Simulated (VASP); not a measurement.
Write the native input for VASP 6.6.1 that does the following.

- Task: single point
- Functional: LDA
- Potentials or basis: VASP PAW LDA potentials, release 64 (Al, O_h)
- Cutoff: 1340 eV
- k mesh: 12 × 12 × 4
- Occupations: gaussian, width 0.05 eV
- Spin: no spin polarisation
- Dipole correction: no
- Further INCAR settings: ALGO = Normal; EDIFF = 1e-06; NBANDS = 20

The structure of Al2O3 lies in POSCAR:

```
Al2O3
1.0
    2.6004456369      0.0000000000      0.0000000000
   -1.3002228185      2.2520519827      0.0000000000
    0.0000000000      0.0000000000     11.1251722136
Al O
2 3
Direct
    0.0000000000      0.0000000000      0.1469612859
    0.0000000000      0.0000000000      0.8530387141
    0.3333333333      0.6666666667      0.2184227737
    0.6666666667      0.3333333333      0.0000000000
    0.3333333333      0.6666666667      0.7815772263
```

This cell differs from its parent crystal: ratio of the length along z to the lengths across it x 1.3, volume and fractional coordinates fixed.

These files were run (other wordings do the same):

INCAR

```
SYSTEM = Al2O3
ALGO     = Normal         ! electronic algorithm
EDIFF    = 1E-6           ! SCF threshold, eV
ENCUT    = 1340           ! plane-wave cutoff, eV
GGA      = CA             ! functional
GGA_COMPAT= .FALSE.      
ISIF     = 2              ! what is computed and relaxed
ISMEAR   = 0              ! smearing method
LASPH    = .TRUE.         ! aspherical terms in the spheres
LCHARG   = .FALSE.        ! write CHGCAR
LREAL    = .FALSE.        ! projectors in reciprocal space
LWAVE    = .FALSE.        ! write WAVECAR
NBANDS   = 20             ! bands
NELM     = 120            ! most SCF steps
PREC     = Accurate       ! precision mode
SIGMA    = 0.05           ! smearing width, eV
```

KPOINTS

```
k-points
0
G
  12 12 4
  0 0 0
```

Potentials or basis: VASP PAW LDA potentials, release 64 (Al, O_h).

Launch:

```bash
$ cat potpaw_LDA.64/Al/POTCAR potpaw_LDA.64/O_h/POTCAR > POTCAR
$ mpirun -np 1 vasp_std > vasp.out
```

It gave:

```
Pressure               : 18.1 GPa
Largest force          : 3.751 eV/Å
Band gap on the k mesh : 3.56 eV
```

Caveat: the stress differs along the axes, from -32 to 43 GPa; forces of over 1 eV/Å act on the atoms, so gaps and moduli don't describe the material at rest.

It took 3.8 min on 1 thread of Intel(R) Xeon(R) Platinum 8488C (Sapphire Rapids), on a shared host, peak memory 0.45 GiB.
